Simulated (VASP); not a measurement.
# WSe2 in VASP: a series of runs, part 2 of 2

VASP 6.6.1. Earlier steps stand in the parts before.

### 5 Single point, PBE

This run uses another cell than the first one.

INCAR

```
PREC = Accurate
ENCUT = 400
EDIFF = 1E-6
ISMEAR = 0
SIGMA = 0.02
LREAL = False
LASPH = True
NELM = 120
ALGO = Normal
ISIF = 2
LWAVE = False
LCHARG = False
LDIPOL = True
IDIPOL = 3
DIPOL = 0.5 0.5 0.500
GGA = PE
NBANDS = 20
GGA_COMPAT = False
NELMDL = -8
```

KPOINTS

```
Automatic mesh
0
Gamma
  12 12 1
```

POSCAR

```
WSe2
1.0
    3.3534019820      0.0000000000      0.0000000000
   -1.6767009910      2.9041313060      0.0000000000
    0.0000000000      0.0000000000     26.6638158530
Se W
2 1
Direct
    0.3333333333      0.6666666667      0.4375200469
    0.3333333333      0.6666666667      0.5624799531
    0.6666666667      0.3333333333      0.5000000000
```

Potentials or basis: VASP PAW PBE potentials, release 64 (Se, W_sv).

Launch:

```bash
$ cat potpaw_PBE.64/Se/POTCAR potpaw_PBE.64/W_sv/POTCAR > POTCAR
$ mpirun -np 1 vasp_std > vasp.out
```

OUTCAR:

```text
PREC = Accurate
   ENCUT = 400
   EDIFF = 1E-6
   ISMEAR = 0
   LREAL = False
   LASPH = True
   NELM = 120
   ISIF = 2
   GGA = PE
   NELMDL = -8

 ion  position               nearest neighbor table
   1  0.333  0.667  0.438-   3 2.55   3 2.55   3 2.55
   2  0.333  0.667  0.562-   3 2.55   3 2.55   3 2.55
   3  0.667  0.333  0.500-   1 2.55   2 2.55   1 2.55   2 2.55   1 2.55   2 2.55

  LATTYP: Found a hexagonal cell.
 ALAT       =     3.3534019820
 C/A-ratio  =     7.9512733624

  Lattice vectors:

 A1 = (   3.3534019820,   0.0000000000,   0.0000000000)
[... 628 lines left out ...]
  --------------------------------------------------------------------------------------
  -------------------------------------------------------------------------------------
  Total       -0.7440573     -0.7440573      0.1318002     -0.0000000      0.0000000      0.0000000
  in kB       -4.5908466     -4.5908466      0.8132098     -0.0000000      0.0000000      0.0000000
  external PRESSURE =      -2.7894945 kB  Pullay stress =       0.0000000 kB

 VOLUME and BASIS-vectors are now :
 -----------------------------------------------------------------------------
  energy-cutoff  :      400.00
  volume of cell :      259.67
      direct lattice vectors                 reciprocal lattice vectors
     3.353401982  0.000000000  0.000000000     0.298204631  0.172168524  0.000000000
    -1.676700991  2.904131306  0.000000000     0.000000000  0.344337048  0.000000000
     0.000000000  0.000000000 26.663815853     0.000000000  0.000000000  0.037504009

 POSITION                                       TOTAL-FORCE (eV/Angst)
 -----------------------------------------------------------------------------------
     -0.00000      1.93609     11.66595        -0.000000     -0.000000     -0.047224
     -0.00000      1.93609     14.99786        -0.000000     -0.000000      0.047224
      1.67670      0.96804     13.33191         0.000000      0.000000      0.000000
 -----------------------------------------------------------------------------------
    total drift:                               -0.000000      0.000000      0.000000

  FREE ENERGIE OF THE ION-ELECTRON SYSTEM (eV)
  ---------------------------------------------------
  free  energy   TOTEN  =       -21.6156483305 eV

  energy  without entropy=      -21.6156483305  energy(sigma->0) =      -21.61564833

 vacuum level on the upper side and lower side of the slab         2.591         2.591
```

Wall time 2.4 min (1 thread of Intel Xeon 8481C, shared host); peak memory 0.33 GiB.

Results:

| Quantity | Value |
| --- | --- |
| Free energy | -21.6156 eV |
| Largest force | 0.047 eV/Å |
| Band gap on the k mesh | 1.43 eV |

Forces in eV/Å, atoms in the order of the input:
```
Se   0.000  0.000 -0.047
Se   0.000  0.000  0.047
W    0.000  0.000  0.000
```

Levels at points of the mesh, in eV from the valence-band top:
```tsv
k point	band 10	band 11	band 12	band 13	band 14	band 15	band 16	band 17
(0.00, 0.00, 0.00)	-2.01	-1.31	-1.31	-0.20	2.83	2.83	3.02	3.02
(0.50, 0.00, 0.00)	-2.98	-2.02	-1.03	-0.93	2.23	2.63	3.66	4.30
```

Caveat: spin-orbit coupling is left out, which moves the levels of the heavy elements.

### 6 Single point, PBEsol

This run uses another cell than the first one.

INCAR

```
  PREC = Accurate
  ENCUT = 400
  EDIFF = 1E-6
  ISMEAR = 0
  SIGMA = 0.02
  LREAL = False
  LASPH = True
  NELM = 120
  ALGO = Normal
  ISIF = 2
  LWAVE = False
  LCHARG = False
  LDIPOL = True
  IDIPOL = 3
  DIPOL = 0.5 0.5 0.438
  GGA = PS
  NBANDS = 20
  GGA_COMPAT = False
  NELMDL = -8
```

KPOINTS

```
regular mesh
0
Gamma
  12 12 1
```

POSCAR

```
WSe2
1.0
    3.2701312845      0.0000000000      0.0000000000
   -1.6350656423      2.8320167661      0.0000000000
    0.0000000000      0.0000000000     30.5129064368
Se W
2 1
Direct
    0.3333333333      0.6666666667      0.3829119130
    0.3333333333      0.6666666667      0.4925506225
    0.6666666667      0.3333333333      0.4377312678
```

Potentials or basis: VASP PAW PBE potentials, release 64 (Se, W_sv).

Launch:

```bash
$ cat potpaw_PBE.64/Se/POTCAR potpaw_PBE.64/W_sv/POTCAR > POTCAR
$ mpirun -np 1 vasp_std > vasp.out
```

Run time: 4 min. Hardware: 1 thread of Intel Xeon (Emerald Rapids), shared host; peak memory 0.35 GiB.

Results (log left out):

| Quantity | Value |
| --- | --- |
| Free energy | -23.2341 eV |
| Largest force | 0.063 eV/Å |
| Band gap on the k mesh | 1.69 eV |

Forces in eV/Å, atoms in the order of the input:
```
Se   0.000  0.000 -0.063
Se   0.000  0.000  0.063
W    0.000  0.000  0.000
```

Levels at points of the mesh, in eV from the valence-band top:
| k point | band 11 | band 12 | band 13 | band 14 | band 15 | band 16 |
| --- | --- | --- | --- | --- | --- | --- |
| (0.00, 0.00, 0.00) | -1.18 | -1.18 | -0.41 | 3.06 | 3.06 | 3.26 |
| (0.50, 0.00, 0.00) | -2.18 | -1.02 | -0.85 | 2.53 | 2.86 | 3.76 |

Caveat: the PAW data sets were made with another functional, which shifts forces and pressure a little; spin-orbit coupling is left out, which moves the levels of the heavy elements.

### 7 Summary

```tsv
level	cell	k mesh	smearing	gap on the mesh (eV)	largest force (eV/Å)
PBE	a = 3.320, b = 3.320, c = 26.713 Å, angles 90.0, 90.0, 120.0°, 3 atoms, atomic positions A	9 × 9 × 1	gaussian 0.02 eV	1.55	0.05
PBE	a = 3.320, b = 3.320, c = 30.493 Å, angles 90.0, 90.0, 120.0°, 3 atoms, atomic positions A	12 × 12 × 1	gaussian 0.05 eV	1.55	0.05
PBE	a = 3.290, b = 3.290, c = 26.758 Å, angles 90.0, 90.0, 120.0°, 3 atoms, atomic positions B	12 × 12 × 1	gaussian 0.02 eV	1.64	0.05
PBE	a = 3.353, b = 3.353, c = 26.664 Å, angles 90.0, 90.0, 120.0°, 3 atoms, atomic positions C	12 × 12 × 1	gaussian 0.02 eV	1.43	0.05
PBEsol	a = 3.270, b = 3.270, c = 30.513 Å, angles 90.0, 90.0, 120.0°, 3 atoms, atomic positions D	12 × 12 × 1	gaussian 0.02 eV	1.69	0.06
```

Alike in all rows: task single point; potentials or basis VASP PAW PBE potentials, release 64 (Se, W_sv); no spin polarisation; cutoff (eV) 400.

Caveats: spin-orbit coupling is left out, which moves the levels of the heavy elements; the PAW data sets were made with another functional, which shifts forces and pressure a little (at least some runs).

Total energies depend on the potentials used, so only differences within one code and one set of settings carry meaning.
